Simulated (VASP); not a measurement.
Runs of VASP 6.6.1 on CdF2. It takes space group Fm-3m (No. 225, cubic). Conventional cell: a = 5.365 Å, b = 5.365 Å, c = 5.365 Å, α = 90.00°, β = 90.00°, γ = 90.00°. Within 3.1 Å of Cd (site symmetry m-3m) lie 8 F at 2.32 Å. Within 3.1 Å of F (site symmetry -43m) lie 4 Cd at 2.32 Å and 6 F at 2.68 Å. 

```csv
level,potentials or basis,k mesh,cutoff (eV),gap on the mesh (eV),pressure (GPa)
PBE,"VASP PAW PBE potentials, release 64 (Cd, F)",4 × 4 × 4,600,3.11,7.6
r2SCAN,"VASP PAW PBE potentials, release 64 (Cd, F)",4 × 4 × 4,660,3.80,(b)
PBEsol,"VASP PAW PBE potentials, release 64 (Cd, F)",4 × 4 × 4,600,2.95,1.9
LDA,"VASP PAW LDA potentials, release 64 (Cd, F)",4 × 4 × 4,600,(c),-3.6
PBE,"VASP PAW PBE potentials, release 64 (Cd, F)",8 × 8 × 8,600,(a),7.6
```

Alike in all rows: task single point; no spin polarisation; cell as given; smearing gaussian 0.01 eV.

Task: Fill in the values left out.

Result: (a) 3.12; (b) 2.3; (c) 2.84.

Caveats: some runs use coarse meshes; the PAW data sets were made with another functional, which shifts forces and pressure a little (some runs).

A k mesh can miss the band edges, and the runs leave out spin-orbit coupling on Cd.

Wall times with 3 atoms in the input: LDA single point, 13 s; PBEsol single point, 14 s; PBE single point (2 runs), 16 to 48 s each; r2SCAN single point, 59 s. They ran on one MPI rank of Intel Xeon 8259CL. Launch command: `mpirun -np 1 vasp_std > vasp.out`. The times give a sense of scale, and aren't a controlled comparison. The hosts were shared with other jobs.
